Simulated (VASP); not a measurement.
# MoS2 (C2/m) in VASP: further runs

The runs below take MoS2 through single point, with PBEsol+D3(BJ).

Program: VASP 6.6.1. These are calculated values, not measurements. Logs are shortened: lines on timing, memory, paths and dates and some standing lists are left out, and cuts for length are marked.

## (1) The cell of the first run

Symmetry: C2/m, No. 12, monoclinic system. The conventional cell has a = 5.334 Å, b = 3.080 Å, c = 17.533 Å, α = 90.00°, β = 97.28°, γ = 90.00°. Mo (site symmetry m) has 6 S at 2.40 Å and 6 Mo at 3.08 Å within 3.2 Å. Within 3.2 Å of Mo (site symmetry 2/m) lie 6 S at 2.40 Å and 6 Mo at 3.08 Å. Within 3.2 Å of S (site symmetry m) lie 3 Mo at 2.40 Å and 9 S at 3.08 to 3.13 Å. Within 3.2 Å of S (site symmetry m) lie 3 Mo at 2.40 Å and 7 S at 2.62 to 3.08 Å. S (site symmetry m) has 3 Mo at 2.40 Å and 9 S at 3.08 to 3.13 Å within 3.2 Å.

## (2) Single point, PBEsol+D3(BJ)

INCAR reads:

```
PREC = Accurate
ENCUT = 520
EDIFF = 1E-6
ISMEAR = 0
SIGMA = 0.15
LREAL = F
LASPH = T
NELM = 80
ALGO = Normal
ISIF = 2
LWAVE = F
LCHARG = T
GGA = PS
IVDW = 12
LELF = T
LVHAR = T
NBANDS = 49
```

KPOINTS reads:

```
regular mesh
0
Gamma
  14 14 3
```

POSCAR reads:

```
MoS2
1.0
   -1.5399048628     -2.6671934611      0.0000000000
    1.5399048628     -2.6671934611      0.0000000000
    0.0000000000     -2.2226612176     17.3911508613
Mo S
3 6
Direct
    0.2639027778      0.2639027778      0.1666333333
    0.4583472222      0.4583472222      0.4999666667
    0.6527916667      0.6527916667      0.8333000000
    0.7531134299      0.7531134299      0.5925277682
   -0.0524421256     -0.0524421256      0.9258611015
    0.5586689855      0.5586689855      0.2591944349
    0.9691365701      0.9691365701      0.0740722318
    0.1635810145      0.1635810145      0.4074055651
    0.3580254590      0.3580254590      0.7407388985
```

Potentials or basis: VASP PAW PBE potentials, release 64 (Mo_sv, S).

On the command line:

```bash
> cat potpaw_PBE.64/Mo_sv/POTCAR potpaw_PBE.64/S/POTCAR > POTCAR
> mpirun -np 1 vasp_std > vasp.out
```

OUTCAR:

```text
PREC = Accurate
   ENCUT = 520
   EDIFF = 1E-6
   ISMEAR = 0
   LREAL = F
   LASPH = T
   NELM = 80
   ISIF = 2
   GGA = PS
   IVDW = 12
 IVDW          = 12

 ion  position               nearest neighbor table
   1  0.264  0.264  0.167-   7 2.40   7 2.40   7 2.40   6 2.40   6 2.40   6 2.40
   2  0.458  0.458  0.500-   4 2.40   4 2.40   4 2.40   8 2.40   8 2.40   8 2.40
   3  0.653  0.653  0.833-   5 2.40   9 2.40   5 2.40   5 2.40   9 2.40   9 2.40
   4  0.753  0.753  0.593-   2 2.40   2 2.40   2 2.40
   5  0.948  0.948  0.926-   3 2.40   3 2.40   3 2.40   7 2.62
   6  0.559  0.559  0.259-   1 2.40   1 2.40   1 2.40
   7  0.969  0.969  0.074-   1 2.40   1 2.40   1 2.40   5 2.62
   8  0.164  0.164  0.407-   2 2.40   2 2.40   2 2.40
   9  0.358  0.358  0.741-   3 2.40   3 2.40   3 2.40

  LATTYP: Found a base centered monoclinic cell.
 ALAT       =     5.3343869222
 B/A-ratio  =     0.5773502692
 C/A-ratio  =     3.2867147585
 COS(beta)  =    -0.1267729929

  Lattice vectors:

 A1 = (   1.5399048628,   2.6671934611,   0.0000000000)
 A2 = (  -1.5399048628,   2.6671934611,   0.0000000000)
 A3 = (   0.0000000000,  -2.2226612176,  17.3911508613)

Analysis of symmetry for initial positions (statically):
=====================================================================
 Subroutine PRICEL returns:
 Original cell was already a primitive cell.

 Routine SETGRP: Setting up the symmetry group for a
 base centered monoclinic supercell.

 Subroutine GETGRP returns: Found  4 space group operations
 (whereof  2 operations were pure point group operations)
 out of a pool of  4 trial point group operations.

The static configuration has the point symmetry C_1h.
 The point group associated with its full space group is C_2h.

Analysis of symmetry for dynamics (positions and initial velocities):
=====================================================================
 Subroutine PRICEL returns:
 Original cell was already a primitive cell.

 Routine SETGRP: Setting up the symmetry group for a
 base centered monoclinic supercell.

 Subroutine GETGRP returns: Found  4 space group operations
 (whereof  2 operations were pure point group operations)
 out of a pool of  4 trial point group operations.

The dynamic configuration has the point symmetry C_1h.
 The point group associated with its full space group is C_2h.

 Subroutine INISYM returns: Found  4 space group operations
[... 117 lines left out ...]
   ISIF   =      2    stress and relaxation
   ISYM   =      2    0-nonsym 1-usesym 2-fastsym
   POTIM  = 0.5000    time-step for ionic-motion
   TEBEG  =    0.0;   TEEND  =   0.0 temperature during run
   PSTRESS=    0.0 pullay stress
   NELECT =      78.0000    total number of electrons
   NUPDOWN=      -1.0000    fix difference up-down
   EMIN   =  10.00;   EMAX   =-10.00  energy-range for DOS
   EFERMI =   0.00;   METHOD = LEGACY
   ISMEAR =     0;   SIGMA  =   0.15  broadening in eV -4-tet -1-fermi 0-gaus
   EFERMI_NEDOS =   21; number of points for ismear=-14 and -15
   IALGO  =     38    algorithm
   IMIX   =      4    mixing-type and parameters
     AMIX     =   0.40;   BMIX     =  1.00
     AMIX_MAG =   1.60;   BMIX_MAG =  1.00
  volume/ion in A,a.u.               =      15.87       107.12
  Fermi-wavevector in a.u.,A,eV,Ry     =   1.338045  2.528539 24.359395  1.790365
  Thomas-Fermi vector in A             =   2.466546
   LORBIT       =      0    0 simple, 1 ext, 2 COOP (PROOUT), +10 PAW based schemes
   GGA     = PS    functional components
   LHFCALC =     F    Hartree Fock is set to
   AEXX    =    0.0000 exact exchange contribution
   IVDW    =    12    specifies the selected vdW correction
   LEPSILON=     F    determine dielectric tensor
   LRPA    =     F    only Hartree local field effects (RPA)
 non-spin polarized calculation
 Gauss-broadening in eV      SIGMA  =   0.15
  energy-cutoff  :      520.00
  volume of cell :      142.86
 maximum number of plane-waves:      3869
   NGX = 11   NGY = 11   NGZ = 65

 number of electron      77.9999999 magnetization

 Free energy of the ion-electron system (eV)
  ---------------------------------------------------
  ext. energy  EPLUGINS =         0.00000000
  ---------------------------------------------------
  free energy    TOTEN  =       -67.39449063 eV

  energy without entropy =      -67.36823290  energy(sigma->0) =      -67.38136177

 E-fermi :   9.1971     XC(G=0): -11.7392

 val. band max:        9.1810473588   @ k =  -0.1429  -0.3571   0.3333
 cond. band min:       9.2028202656   @ k =  -0.2857   0.2857   0.3333
 fundamental gap:      0.0217729069
 Fermi energy:         9.1970681105

 k-point     1 :       0.0000    0.0000    0.0000
  band No.  band energies     occupation
      1     -52.3498      2.00000
      2     -52.3498      2.00000
      3     -52.2969      2.00000
      4     -26.5582      2.00000
      5     -26.5580      2.00000
      6     -26.4776      2.00000
[... 1237 lines left out ...]
     48      12.0624      0.00000
     49      12.4736      0.00000

 [... further k-points ...]

------------------------ aborting loop because EDIFF is reached ----------------------------------------

 Edisp (eV)   -3.73358

 E8    (eV) :    -2.3464

  FORCE on cell =-STRESS in cart. coord.  units (eV):
  Direction    XX          YY          ZZ          XY          YZ          ZX
  --------------------------------------------------------------------------------------
  -------------------------------------------------------------------------------------
  Total       0.34476     1.08859     2.43367     0.00000    -1.21306     0.00000
  in kB       3.86651    12.20866    27.29387     0.00000   -13.60460     0.00000
  external pressure =       14.46 kB  Pullay stress =        0.00 kB

 VOLUME and BASIS-vectors are now :
 -----------------------------------------------------------------------------
  energy-cutoff  :      520.00
  volume of cell :      142.86
      direct lattice vectors                 reciprocal lattice vectors
    -1.539904863 -2.667193461  0.000000000    -0.324695384 -0.187462967 -0.023958545
     1.539904863 -2.667193461  0.000000000     0.324695384 -0.187462967 -0.023958545
     0.000000000 -2.222661218 17.391150861     0.000000000  0.000000000  0.057500507

 POSITION                                       TOTAL-FORCE (eV/Angst)
 -----------------------------------------------------------------------------------
      0.00000     -1.77813      2.89795         0.000000     -0.183468     -0.131247
      0.00000     -3.55626      8.69500         0.000000     -0.000000     -0.000000
      0.00000     -5.33439     14.49205         0.000000      0.183468      0.131247
      0.00000     -5.33439     10.30474         0.000000      0.001251     -0.004565
      0.00000     -7.11252     16.10179         0.000000      0.191344     -1.059508
      0.00000     -3.55626      4.50769         0.000000      0.037736      0.053260
      0.00000     -5.33439      1.28820         0.000000     -0.191344      1.059508
      0.00000     -1.77813      7.08525         0.000000     -0.001251      0.004565
      0.00000     -3.55626     12.88230         0.000000     -0.037736     -0.053260
 -----------------------------------------------------------------------------------
    total drift:                               -0.000000     -0.000001     -0.000003

  FREE ENERGIE OF THE ION-ELECTRON SYSTEM (eV)
  ---------------------------------------------------
  free  energy   TOTEN  =       -71.1280692011 eV

  energy  without entropy=      -71.1018114705  energy(sigma->0) =      -71.11494034
```

OSZICAR:

```text
N       E                     dE             d eps       ncg     rms          rms(c)
DAV:   1     0.715770928185E+03    0.71577E+03   -0.43835E+04 17060   0.154E+03
DAV:   2    -0.292584462487E+02   -0.74503E+03   -0.71976E+03 18836   0.403E+02
DAV:   3    -0.705162204928E+02   -0.41258E+02   -0.39806E+02 19856   0.846E+01
DAV:   4    -0.715313361127E+02   -0.10151E+01   -0.10043E+01 19127   0.129E+01
DAV:   5    -0.715565304389E+02   -0.25194E-01   -0.25160E-01 20214   0.193E+00    0.460E+01
DAV:   6    -0.688888046424E+02    0.26677E+01   -0.23153E+01 17510   0.238E+01    0.182E+01
DAV:   7    -0.688956786996E+02   -0.68741E-02   -0.17621E+01 17677   0.199E+01    0.123E+01
DAV:   8    -0.675371187801E+02    0.13586E+01   -0.55813E+00 18675   0.112E+01    0.576E+00
DAV:   9    -0.674467021964E+02    0.90417E-01   -0.18377E+00 20068   0.535E+00    0.295E+00
DAV:  10    -0.674104495028E+02    0.36253E-01   -0.33137E-01 18569   0.253E+00    0.153E+00
DAV:  11    -0.673942574196E+02    0.16192E-01   -0.70861E-02 19188   0.131E+00    0.574E-01
DAV:  12    -0.673950398809E+02   -0.78246E-03   -0.69194E-03 20583   0.330E-01    0.505E-01
DAV:  13    -0.673945007563E+02    0.53912E-03   -0.22503E-03 18557   0.209E-01    0.216E-01
DAV:  14    -0.673944983490E+02    0.24073E-05   -0.29955E-04 20041   0.666E-02    0.632E-02
DAV:  15    -0.673944933910E+02    0.49580E-05   -0.49648E-05 18405   0.264E-02    0.472E-02
DAV:  16    -0.673944914248E+02    0.19662E-05   -0.10808E-05 18239   0.155E-02    0.148E-02
DAV:  17    -0.673944906306E+02    0.79421E-06   -0.92740E-07 10797   0.461E-03
   1 F= -.71128069E+02 E0= -.71114940E+02  d E =-.262577E-01
```

Wall time 11 min (1 thread of AMD EPYC 9R45 (Zen 5), shared host); peak memory 0.83 GiB.

What came out:

- Free energy: -71.1281 eV
- Pressure: 1.4 GPa
- Largest force: 1.077 eV/Å
- Band gap on the k mesh: zero (bands 39 and 40 overlap by 0.54 eV)
- Dispersion energy per atom: -0.415 eV

Forces on the atoms (eV/Å):
```
Mo   0.000 -0.183 -0.131
Mo   0.000  0.000  0.000
Mo   0.000  0.183  0.131
S    0.000  0.001 -0.005
S    0.000  0.191 -1.060
S    0.000  0.038  0.053
S    0.000 -0.191  1.060
S    0.000 -0.001  0.005
S    0.000 -0.038 -0.053
```

Stress tensor (GPa, compression positive):
```
 0.39  0.00  0.00
 0.00  1.22 -1.36
 0.00 -1.36  2.73
```

Caveat: the PAW data sets were made with another functional, which shifts forces and pressure a little.

## (3) Single point, PBEsol+D3(BJ)

INCAR is that of step 2.

KPOINTS reads:

```
Automatic mesh
0
Gamma
  14 14 3
```

POSCAR reads:

```
MoS2
1.0
   -1.5399048628     -2.6671934611      0.0000000000
    1.5399048628     -2.6671934611      0.0000000000
    0.0000000000     -3.1117257047     17.3911508613
Mo S
3 6
Direct
    0.2361305556      0.2361305556      0.1666333333
    0.3750194444      0.3750194444      0.4999666667
    0.5139083333      0.5139083333      0.8333000000
    0.6543588019      0.6543588019      0.5925277682
   -0.2067523092     -0.2067523092      0.9258611015
    0.5154699130      0.5154699130      0.2591944349
    0.9567911981      0.9567911981      0.0740722318
    0.0956800870      0.0956800870      0.4074055651
    0.2345689759      0.2345689759      0.7407388985
```

Potentials or basis: VASP PAW PBE potentials, release 64 (Mo_sv, S).

On the command line:

```bash
> cat potpaw_PBE.64/Mo_sv/POTCAR potpaw_PBE.64/S/POTCAR > POTCAR
> mpirun -np 1 vasp_std > vasp.out
```

Wall time 12 min (1 thread of AMD EPYC 9R45 (Zen 5), shared host); peak memory 0.83 GiB.

Results (log left out):

| Item | Value |
| --- | --- |
| Free energy | -71.4441 eV |
| Pressure | 0.5 GPa |
| Largest force | 0.334 eV/Å |
| Band gap on the k mesh | zero (bands 39 and 40 overlap by 0.61 eV) |
| Dispersion energy per atom | -0.415 eV |

Forces on the atoms (eV/Å):
```
Mo   0.000 -0.081 -0.214
Mo   0.000  0.000  0.000
Mo   0.000  0.081  0.214
S    0.000  0.001  0.003
S    0.000  0.139 -0.303
S    0.000  0.012  0.048
S    0.000 -0.139  0.303
S    0.000 -0.001 -0.003
S    0.000 -0.012 -0.048
```

Stress tensor (GPa, compression positive):
```
 0.37  0.00  0.00
 0.00  1.11 -0.80
 0.00 -0.80 -0.04
```

Levels at points of the mesh, in eV from the Fermi level:
```
           k point  band 35  band 36  band 37  band 38  band 39  band 40  band 41  band 42  band 43  band 44
(0.00, 0.00, 0.00)    -0.77    -0.72    -0.72    -0.16    -0.14    -0.01     0.01     0.07     0.10     0.23
(0.50, 0.00, 0.00)    -2.23    -1.81    -1.70    -1.31    -1.25     1.60     1.60     1.65     1.81     2.21
(0.50, 0.50, 0.00)    -2.39    -2.14    -1.73    -1.30    -1.26     1.60     1.60     1.65     1.98     2.12
```

Caveat: the PAW data sets were made with another functional, which shifts forces and pressure a little.

## (4) Single point, PBEsol+D3(BJ)

INCAR reads:

```
SYSTEM = MoS2
PREC = Accurate
ENCUT = 520
EDIFF = 1E-6
ISMEAR = 0
SIGMA = 0.15
LREAL = .False.
LASPH = .True.
NELM = 60
ALGO = Normal
ISIF = 2
LWAVE = .False.
LCHARG = .False.
GGA = PS
IVDW = 12
NBANDS = 49
```

KPOINTS reads:

```
regular mesh
0
Gamma
  14 14 3
  0 0 0
```

POSCAR reads:

```
MoS2
1.0
   -1.5399048628     -2.6671934611      0.0000000000
    1.5399048628     -2.6671934611      0.0000000000
    0.0000000000     -0.4445322435     17.3911508613
Mo S
3 6
Direct
    0.3194472222      0.3194472222      0.1666333333
    0.6250027778      0.6250027778      0.4999666667
    0.9305583333      0.9305583333      0.8333000000
    0.9506226860      0.9506226860      0.5925277682
    0.2561782415      0.2561782415      0.9258611015
    0.6450671304      0.6450671304      0.2591944349
    0.9938273140      0.9938273140      0.0740722318
    0.2993828696      0.2993828696      0.4074055651
    0.6049384251      0.6049384251      0.7407388985
```

On the command line:

```bash
> cat potpaw_PBE.64/Mo_sv/POTCAR potpaw_PBE.64/S/POTCAR > POTCAR
> mpirun -np 1 vasp_std > vasp.out
```

Run time: 10 min. Hardware: 1 thread of AMD EPYC 9R45 (Zen 5), shared host; peak memory 0.82 GiB.

It converged, with:

| Quantity | Value |
| --- | --- |
| Free energy | -71.4894 eV |
| Pressure | 0.2 GPa |
| Largest force | 0.186 eV/Å |
| Band gap on the k mesh | zero (bands 39 and 40 overlap by 0.56 eV) |
| Dispersion energy per atom | -0.415 eV |

Forces on the atoms (eV/Å):
```
Mo   0.000  0.139 -0.026
Mo   0.000  0.000  0.000
Mo   0.000 -0.139  0.026
S    0.000 -0.001 -0.004
S    0.000 -0.126 -0.137
S    0.000 -0.021  0.005
S    0.000  0.126  0.137
S    0.000  0.001  0.004
S    0.000  0.021 -0.005
```

Stress tensor (GPa, compression positive):
```
0.19 0.00 0.00
0.00 0.05 1.05
0.00 1.05 0.36
```

Levels at points of the mesh, in eV from the Fermi level:
```
           k point  band 37  band 38  band 39  band 40  band 41  band 42
(0.00, 0.00, 0.00)    -0.71    -0.13    -0.12     0.05     0.05     0.10
(0.50, 0.00, 0.00)    -1.65    -1.28    -1.22     1.64     1.65     1.66
(0.50, 0.50, 0.00)    -1.69    -1.25    -1.24     1.65     1.65     1.66
```

Caveat: the PAW data sets were made with another functional, which shifts forces and pressure a little.

## (5) Single point, PBEsol+D3(BJ) (the part above a cut slid along it)

INCAR reads:

```
  ALGO = Normal
  EDIFF = 1E-7
  ENCUT = 520
  GGA = PS
  ISIF = 2
  ISMEAR = 0
  IVDW = 12
  LASPH = T
  LCHARG = F
  LREAL = F
  LWAVE = F
  NBANDS = 49
  NELM = 80
  PREC = Accurate
  SIGMA = 0.15
```

KPOINTS reads:

```
k-points
0
Gamma
  14 14 3
```

POSCAR reads:

```
MoS2
1.0
   -1.5399048628     -2.6671934611      0.0000000000
    1.5399048628     -2.6671934611      0.0000000000
    0.0000000000     -1.3335967306     17.6911508613
Mo S
3 6
Direct
    0.2923814266      0.2923814266      0.1638076268
    0.5437945625      0.5437945625      0.4914884167
    0.7952076984      0.7952076984      0.8191692065
    0.8543800247      0.8543800247      0.5824799012
    0.1057931606      0.1057931606      0.9101606910
    0.6029668888      0.6029668888      0.2547991114
    0.9817959644      0.9817959644      0.0728161423
    0.2332091003      0.2332091003      0.4004969321
    0.4846222362      0.4846222362      0.7281777219
```

On the command line:

```bash
> cat potpaw_PBE.64/Mo_sv/POTCAR potpaw_PBE.64/S/POTCAR > POTCAR
> mpirun -np 1 vasp_std > vasp.out
```

Run time: 9.6 min. Hardware: 1 thread of Intel Xeon 6975P-C (Granite Rapids), shared host; peak memory 0.87 GiB.

It converged, with:

* Free energy: -71.3243 eV
* Pressure: 0.5 GPa
* Largest force: 0.405 eV/Å
* Band gap on the k mesh: zero (bands 39 and 40 overlap by 0.55 eV)
* Dispersion energy per atom: -0.407 eV

Forces on the atoms (eV/Å):
```
Mo   0.000  0.086 -0.127
Mo   0.000  0.000  0.000
Mo   0.000 -0.086  0.127
S    0.000 -0.001  0.009
S    0.000 -0.088 -0.396
S    0.000 -0.012  0.073
S    0.000  0.088  0.396
S    0.000  0.001 -0.009
S    0.000  0.012 -0.073
```

Stress tensor (GPa, compression positive):
```
0.33 0.00 0.00
0.00 0.08 0.73
0.00 0.73 1.08
```

Levels at points of the mesh, in eV from the Fermi level:
| k point | band 37 | band 38 | band 39 | band 40 | band 41 | band 42 |
| --- | --- | --- | --- | --- | --- | --- |
| (0.00, 0.00, 0.00) | -0.72 | -0.26 | -0.16 | -0.01 | 0.01 | 0.17 |
| (0.50, 0.00, 0.00) | -1.58 | -1.47 | -1.15 | 1.60 | 1.60 | 1.65 |
| (0.50, 0.50, 0.00) | -1.66 | -1.33 | -1.23 | 1.60 | 1.60 | 1.65 |

Caveat: the cell differs from its parent crystal (the part above a cut slid along it); the PAW data sets were made with another functional, which shifts forces and pressure a little.

## (6) Summary

```tsv
cell	gap on the mesh (eV)	pressure (GPa)	largest force (eV/Å)
a = 3.080, b = 3.080, c = 17.533 Å, angles 83.7, 83.7, 60.0°, 9 atoms	none	1.4	1.08
a = 3.080, b = 3.080, c = 17.667 Å, angles 81.2, 81.2, 60.0°, 9 atoms	none	0.5	0.33
a = 3.080, b = 3.080, c = 17.397 Å, angles 88.7, 88.7, 60.0°, 9 atoms	none	0.2	0.19
a = 3.080, b = 3.080, c = 17.741 Å, angles 86.3, 86.3, 60.0°, 9 atoms	none	0.5	0.41
```

Alike in all rows: task single point; level PBEsol+D3(BJ); potentials or basis VASP PAW PBE potentials, release 64 (Mo_sv, S); no spin polarisation; k mesh 14 × 14 × 3; cutoff (eV) 520; smearing gaussian 0.15 eV.

Caveats: the PAW data sets were made with another functional, which shifts forces and pressure a little.

Absolute energies hang on the potentials; compare differences alone.

The gap in the log of VASP goes by the Fermi energy; the results here count the filled bands.